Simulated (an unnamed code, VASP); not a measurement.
## One calculation of NaHgF3, two programs

```
Na Hg F
1.0
     4.56111    0.00000    0.00000
     0.00000    4.56111    0.00000
     0.00000    0.00000    4.56111
Na Hg F
1 1 3
Direct
  0.00000 0.00000 0.00000
  0.50000 0.50000 0.50000
  0.00000 0.50000 0.50000
  0.50000 0.00000 0.50000
  0.50000 0.50000 0.00000
```

Alike in both runs: functional PBE; k mesh 8 × 8 × 8; no spin polarisation.

The unnamed code relaxed the structure, and its values are those at the end. VASP's run is a single point on that final structure, the one shown.

```csv
,VASP,unnamed code
version,VASP 6.6.1,unnamed code
potentials or method,"VASP PAW PBE potentials, release 64 (Na_pv, Hg, F)","scalar-relativistic, plane waves, PAW"
plane-wave cutoff (eV),520,420
occupations,"gaussian, width 0.01 eV",fixed
valence electrons in the cell,40,50
```

```tsv
	VASP	unnamed code	unnamed code less VASP
gap on the k mesh at the Fermi level (eV)	0.37	0.40	+0.028
least direct gap on the mesh (eV)	2.79	2.83	+0.041
pressure (GPa)	0.3	0.0	-0.25
```

VASP's potentials hold 40 valence electrons a cell and the unnamed code's 50, so a difference there can come from the potentials and not from the codes.

Neither program's run includes spin-orbit coupling.
